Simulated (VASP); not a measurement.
# Ag (P6_3/mmc) in VASP: relaxation of cell and atoms with PBE

Aim: the relaxation of cell and atoms of Ag with PBE.

Everything below comes from runs of VASP 6.6.1. Logs are shortened: lines on timing, memory, paths and dates and some standing lists are left out, and cuts for length are marked.

### 1 The cell of the first run

Symmetry: P6_3/mmc, No. 194, hexagonal system. The conventional cell has a = 2.944 Å, b = 2.944 Å, c = 9.557 Å, α = 90.00°, β = 90.00°, γ = 120.00°. Ag (site symmetry -3m) has 12 Ag at 2.93 to 2.94 Å within 3.9 Å. Within 3.9 Å of Ag (site symmetry -6m2) lie 12 Ag at 2.93 to 2.94 Å.

This isn't the form of Ag at room conditions, which is fcc.

### 2 Relaxation of cell and atoms, PBE

INCAR reads:

```
ALGO = Fast
EDIFF = 1E-6
EDIFFG = -0.01
ENCUT = 600
GGA = PE
IBRION = 2
ISIF = 3
ISMEAR = 0
LASPH = T
LCHARG = F
LREAL = F
LWAVE = F
NELM = 100
NSW = 80
PREC = Accurate
SIGMA = 0.1
```

KPOINTS reads:

```
k-points
0
Gamma
  18 18 6
```

POSCAR reads:

```
Ag
1.0
    2.9438119908      0.0000000000      0.0000000000
   -1.4719059954      2.5494159679      0.0000000000
    0.0000000000      0.0000000000      9.5565014468
Ag
4
Direct
    0.0000000000      0.0000000000      0.0000000000
    0.3333333333      0.6666666667      0.2500000000
    0.0000000000      0.0000000000      0.5000000000
    0.6666666667      0.3333333333      0.7500000000
```

Potentials or basis: VASP PAW PBE potentials, release 64 (Ag).

Launch:

```
cat potpaw_PBE.64/Ag/POTCAR > POTCAR
mpirun -np 1 vasp_std > vasp.out
```

OUTCAR:

```text
EDIFF = 1E-6
   EDIFFG = -0.01
   ENCUT = 600
   GGA = PE
   IBRION = 2
   ISIF = 3
   ISMEAR = 0
   LASPH = T
   LREAL = F
   NELM = 100
   NSW = 80
   PREC = Accurate

 ion  position               nearest neighbor table
   1  0.000  0.000  0.000-   2 2.93   4 2.93   2 2.93   4 2.93   4 2.93   2 2.93
   2  0.333  0.667  0.250-   1 2.93   3 2.93   1 2.93   3 2.93   1 2.93   3 2.93
   3  0.000  0.000  0.500-   2 2.93   4 2.93   2 2.93   4 2.93   4 2.93   2 2.93
   4  0.667  0.333  0.750-   1 2.93   3 2.93   1 2.93   3 2.93   1 2.93   3 2.93

  LATTYP: Found a hexagonal cell.
 ALAT       =     2.9438119908
 C/A-ratio  =     3.2463015562

  Lattice vectors:

 A1 = (   2.9438119908,   0.0000000000,   0.0000000000)
 A2 = (  -1.4719059954,   2.5494159679,   0.0000000000)
 A3 = (   0.0000000000,   0.0000000000,   9.5565014468)

Analysis of symmetry for initial positions (statically):
=====================================================================
 Subroutine PRICEL returns:
 Original cell was already a primitive cell.

 Routine SETGRP: Setting up the symmetry group for a
 hexagonal supercell.

 Subroutine GETGRP returns: Found 24 space group operations
 (whereof 12 operations were pure point group operations)
 out of a pool of 24 trial point group operations.

The static configuration has the point symmetry D_3d.
 The point group associated with its full space group is D_6h.

Analysis of symmetry for dynamics (positions and initial velocities):
=====================================================================
 Subroutine PRICEL returns:
 Original cell was already a primitive cell.

 Routine SETGRP: Setting up the symmetry group for a
 hexagonal supercell.

 Subroutine GETGRP returns: Found 24 space group operations
 (whereof 12 operations were pure point group operations)
 out of a pool of 24 trial point group operations.

The dynamic configuration has the point symmetry D_3d.
 The point group associated with its full space group is D_6h.

 Subroutine INISYM returns: Found 24 space group operations
 (whereof 12 operations are pure point group operations),
 and found     1 'primitive' translations

----------------------------------------------------------------------------------------

                                     Primitive cell

  volume of cell :      71.7216

  direct lattice vectors                    reciprocal lattice vectors
[... 94 lines left out ...]
   NSW    =     80    number of steps for IOM
   IBRION =      2    ionic relax: 0-MD 1-quasi-New 2-CG
   NFREE  =      1    steps in history (QN), initial steepest desc. (CG)
   ISIF   =      3    stress and relaxation
   ISYM   =      2    0-nonsym 1-usesym 2-fastsym
   POTIM  = 0.5000    time-step for ionic-motion
   TEBEG  =    0.0;   TEEND  =   0.0 temperature during run
   PSTRESS=    0.0 pullay stress
   NELECT =      44.0000    total number of electrons
   NUPDOWN=      -1.0000    fix difference up-down
   EMIN   =  10.00;   EMAX   =-10.00  energy-range for DOS
   EFERMI =   0.00;   METHOD = LEGACY
   ISMEAR =     0;   SIGMA  =   0.10  broadening in eV -4-tet -1-fermi 0-gaus
   EFERMI_NEDOS =   21; number of points for ismear=-14 and -15
   IALGO  =     68    algorithm
   IMIX   =      4    mixing-type and parameters
     AMIX     =   0.40;   BMIX     =  1.00
     AMIX_MAG =   1.60;   BMIX_MAG =  1.00
  volume/ion in A,a.u.               =      17.93       121.00
  Fermi-wavevector in a.u.,A,eV,Ry     =   1.391049  2.628702 26.327516  1.935018
  Thomas-Fermi vector in A             =   2.514926
   LORBIT       =      0    0 simple, 1 ext, 2 COOP (PROOUT), +10 PAW based schemes
   GGA     = PE    functional components
   LHFCALC =     F    Hartree Fock is set to
   AEXX    =    0.0000 exact exchange contribution
   IVDW    =     0    specifies the selected vdW correction
   LEPSILON=     F    determine dielectric tensor
   LRPA    =     F    only Hartree local field effects (RPA)
 conjugate gradient relaxation of ions
 non-spin polarized calculation
 RMM-DIIS sequential band-by-band and
 Gauss-broadening in eV      SIGMA  =   0.10
  energy-cutoff  :      600.00
  volume of cell :       71.72
 maximum number of plane-waves:      2418
 NGX is ok and might be reduce to    24
   NGX = 11   NGY = 11   NGZ = 39

--------------------------------------- Ionic step        1  -------------------------------------------

 number of electron      44.0000012 magnetization

 Free energy of the ion-electron system (eV)
  ---------------------------------------------------
  ext. energy  EPLUGINS =         0.00000000
  ---------------------------------------------------
  free energy    TOTEN  =       -10.86487690 eV

  energy without entropy =      -10.85815019  energy(sigma->0) =      -10.86151354

------------------------ aborting loop because EDIFF is reached ----------------------------------------

  FORCE on cell =-STRESS in cart. coord.  units (eV):
  Direction    XX          YY          ZZ          XY          YZ          ZX
  --------------------------------------------------------------------------------------
  -------------------------------------------------------------------------------------
  Total       -0.2472343     -0.2472343     -0.0267599      0.0000000      0.0000000      0.0000000
  in kB       -5.5229309     -5.5229309     -0.5977866      0.0000000      0.0000000      0.0000000
  external PRESSURE =      -3.8812161 kB  Pullay stress =       0.0000000 kB
[... 177 lines left out ...]
--------------------------------------- Ionic step        6  -------------------------------------------

 number of electron      44.0000010 magnetization

 Free energy of the ion-electron system (eV)
  ---------------------------------------------------
  ext. energy  EPLUGINS =         0.00000000
  ---------------------------------------------------
  free energy    TOTEN  =       -10.86588683 eV

  energy without entropy =      -10.85909161  energy(sigma->0) =      -10.86248922

 E-fermi :   7.8014     XC(G=0): -11.9410

 val. band max:        7.7979653092   @ k =   0.0556   0.0556   0.1667
 cond. band min:       7.8030565646   @ k =   0.1667  -0.0000   0.3333
 fundamental gap:      0.0050912554
 Fermi energy:         7.8013625271

 k-point     1 :       0.0000    0.0000    0.0000
  band No.  band energies     occupation
      1       0.3755      2.00000
      2       1.6951      2.00000
      3       1.7005      2.00000
      4       1.7054      2.00000
      5       3.1590      2.00000
      6       3.1590      2.00000
[... 685 lines left out ...]
     25      12.6103      0.00000
     26      12.7188      0.00000

 [... further k-points ...]
[... 5 lines left out ...]
  --------------------------------------------------------------------------------------
  -------------------------------------------------------------------------------------
  Total       -0.0039806     -0.0039806     -0.0026610      0.0000000      0.0000000      0.0000000
  in kB       -0.0893734     -0.0893734     -0.0597441      0.0000000      0.0000000      0.0000000
  external PRESSURE =      -0.0794970 kB  Pullay stress =       0.0000000 kB
[... 19 lines left out ...]
  FREE ENERGIE OF THE ION-ELECTRON SYSTEM (eV)
  ---------------------------------------------------
  free  energy   TOTEN  =       -10.8658868293 eV

  energy  without entropy=      -10.8590916093  energy(sigma->0) =      -10.86248922

 reached required accuracy - stopping structural energy minimisation
```

CONTCAR:

```text
Ag
   1.00000000000000
     2.9323826118471956    0.0000000000000000    0.0000000000000000
    -1.4661913059235978    2.5395178353785330    0.0000000000000000
     0.0000000000000000    0.0000000000000000    9.5825532658056236
  Ag
     4
Direct
     0.0000000000000000    0.0000000000000000    0.0000000000000000
     0.3333333332999970    0.6666666667000030    0.2500000000000000
     0.0000000000000000    0.0000000000000000    0.5000000000000000
     0.6666666667000030    0.3333333332999970    0.7500000000000000

  0.00000000E+00  0.00000000E+00  0.00000000E+00
  0.00000000E+00  0.00000000E+00  0.00000000E+00
  0.00000000E+00  0.00000000E+00  0.00000000E+00
  0.00000000E+00  0.00000000E+00  0.00000000E+00
```

It took 24 min on 1 thread of Intel Xeon 8259CL, shared host; peak memory 0.37 GiB.

What came out:

| Item | Value |
| --- | --- |
| Free energy | -10.8659 eV |
| Relaxed volume | 17.84 Å³/atom |
| Relaxed cell | a = 2.932 Å, b = 2.932 Å, c = 9.583 Å, α = 90.00°, β = 90.00°, γ = 120.00° |
| Space group after relaxing (to 0.1 Å) | P6_3/mmc (No. 194) |
| Energy gained by relaxing | 0.3 meV/atom |
| Ionic steps | 6 |
| Pressure after relaxing | 0.0 GPa |
| Band gap on the k mesh | zero (bands 22 and 23 overlap by 6.42 eV) |

The path:
```
step  energy change (eV)  largest force (eV/Å)  pressure (GPa)  volume (Å³)
   1              0.0000                0.0000           -0.39        71.72
   2             -0.0008                0.0000            0.15        71.27
   3             -0.0008                0.0000            0.06        71.30
   4             -0.0008                0.0000            0.09        71.29
   5             -0.0010                0.0000            0.03        71.33
   6             -0.0010                0.0000           -0.01        71.36
```

Final structure:
```xyz
4
Lattice="2.9324 0.0000 0.0000 -1.4662 2.5395 0.0000 0.0000 0.0000 9.5826" Properties=species:S:1:pos:R:3 pbc="T T T"
Ag    0.0000    0.0000    0.0000
Ag    0.0000    1.6930    2.3956
Ag    0.0000    0.0000    4.7913
Ag    1.4662    0.8465    7.1869
```
